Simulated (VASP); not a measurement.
PtBr:

```
Pt Br
1.0
     3.20057    0.00000    0.00000
     0.00000    3.20057    0.00000
     0.00000    0.00000    4.38161
Pt Br
1 1
Direct
  0.50000 0.50000 0.50000
  0.00000 0.00000 0.00000
```

* Program: VASP 6.6.1
* Task: relaxation of cell and atoms
* Functional: r2SCAN
* Potentials or basis: VASP PAW PBE potentials, release 64 (Pt, Br)
* Cutoff: 550 eV
* k mesh: 6 × 6 × 4
* Occupations: gaussian, width 0.1211 eV
* Spin: no spin polarisation

At the start: pressure -10.2 GPa; volume 22.44 Å³/atom.

Question: Where does the relaxation end?

Answer: Over 16 steps the energy falls by 227.7 meV/atom and the volume is 18.91 Å³/atom (-15.7 %); space group P4/mmm (No. 123, to 0.1 Å) before and after.

Step by step:
```tsv
step	energy change (eV)	largest force (eV/Å)	pressure (GPa)	volume (Å³)
1	0.0000	0.0000	-10.19	44.88
2	-0.2600	0.0000	4.68	36.23
3	-0.2801	0.0000	0.22	37.75
4	-0.2907	0.0000	0.31	37.77
5	-0.3400	0.0000	0.36	37.77
6	-0.4355	0.0000	0.68	37.55
7	-0.3821	0.0000	5.35	36.11
8	-0.4480	0.0000	2.17	37.04
9	-0.4519	0.0000	1.75	37.17
10	-0.4461	0.0000	-2.18	38.74
11	-0.4546	0.0000	0.25	37.73
12	-0.4546	0.0000	0.25	37.72
13	-0.4551	0.0000	0.13	37.76
14	-0.4553	0.0000	0.08	37.79
15	-0.4553	0.0000	-0.10	37.84
16	-0.4553	0.0000	-0.03	37.81
```

Final structure:
```
CELL_PARAMETERS angstrom
3.32224 0.00000 0.00000
0.00000 3.32224 0.00000
0.00000 0.00000 3.42609
ATOMIC_POSITIONS crystal
Pt 0.50000 0.50000 0.50000
Br 0.00000 0.00000 0.00000
```

Caveat: the volume moved by over 15 % at a fixed basis, so the end points are rough; the PAW data sets were made with another functional, which shifts forces and pressure a little; an odd number of electrons without spin polarisation forces a metal; a magnetic or distorted state may lie lower.

The r2SCAN cell relaxation behind this (2 atoms in its input) needed 13 min on one MPI rank of Intel Xeon 8481C. Command: `mpirun -np 1 vasp_std > vasp.out`. The host was shared, so the time is rough.
